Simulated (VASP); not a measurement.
Write the native input for VASP 6.6.1 that does the following.

* Task: relaxation of cell and atoms
* Functional: LDA
* Potentials or basis: VASP PAW LDA potentials, release 64 (Sn_d)
* Cutoff: 600 eV
* k mesh: 6 × 6 × 2
* Occupations: gaussian, width 0.1 eV
* Spin: no spin polarisation
* Dipole correction: no
* Further INCAR settings: ALGO = Normal; EDIFF = 1e-06; IBRION = 2; EDIFFG = -0.05; NSW = 80; ISIF = 3

The structure of Sn lies in POSCAR:

```
Sn
1.0
    1.8020402255     -3.1194984450      0.0000000000
    1.8020402255      3.1194984450      0.0000000000
    0.0000000000      0.0000000000      9.9260473025
Sn
4
Direct
    0.0833017589      0.9166982411      0.7500092796
    0.5833017589      0.4166982411      0.2499907204
    0.9166982411      0.0833017589      0.2499907204
    0.4166982411      0.5833017589      0.7500092796
```

These files were run (other wordings do the same):

INCAR

```
SYSTEM = Sn
ALGO     = Normal         ! electronic algorithm
EDIFF    = 1E-6           ! SCF threshold, eV
EDIFFG   = -0.05          ! ionic threshold
ENCUT    = 600            ! plane-wave cutoff, eV
GGA      = CA             ! functional
IBRION   = 2              ! ionic algorithm
ISIF     = 3              ! what is computed and relaxed
ISMEAR   = 0              ! smearing method
LASPH    = .TRUE.         ! aspherical terms in the spheres
LCHARG   = .FALSE.        ! write CHGCAR
LREAL    = .FALSE.        ! projectors in reciprocal space
LWAVE    = .FALSE.        ! write WAVECAR
NELM     = 100            ! most SCF steps
NSW      = 80             ! ionic steps
PREC     = Accurate       ! precision mode
SIGMA    = 0.1            ! smearing width, eV
```

KPOINTS

```
k-points
0
G
  6 6 2
  0 0 0
```

Potentials or basis: VASP PAW LDA potentials, release 64 (Sn_d).

Command:

```console
$ cat potpaw_LDA.64/Sn_d/POTCAR > POTCAR
$ mpirun -np 1 vasp_std > vasp.out
```

Results of the run:

```json
{
  "Relaxed volume": "28.96 Å³/atom",
  "Relaxed cell": "a = 4.607 Å, b = 4.607 Å, c = 5.534 Å, α = 90.00°, β = 90.00°, γ = 99.59°",
  "Space group after relaxing (to 0.1 Å)": "Fmmm (No. 69)",
  "Pressure after relaxing": "0.0 GPa",
  "Largest force after relaxing": "0.034 eV/Å",
  "Band gap on the k mesh": "zero (bands 28 and 29 overlap by 2.14 eV)"
}
```

Caveat: a cell axis changed by over 15 % at a fixed basis, so the end point is rough; spin-orbit coupling is left out, which moves the levels of the heavy elements; the relaxation stopped at a loose force limit of 0.05 eV/Å, so its end isn't a converged minimum.

It took 37 min on 1 thread of Intel(R) Xeon(R) 6975P-C (Granite Rapids) (shared host), peak memory 0.27 GiB.
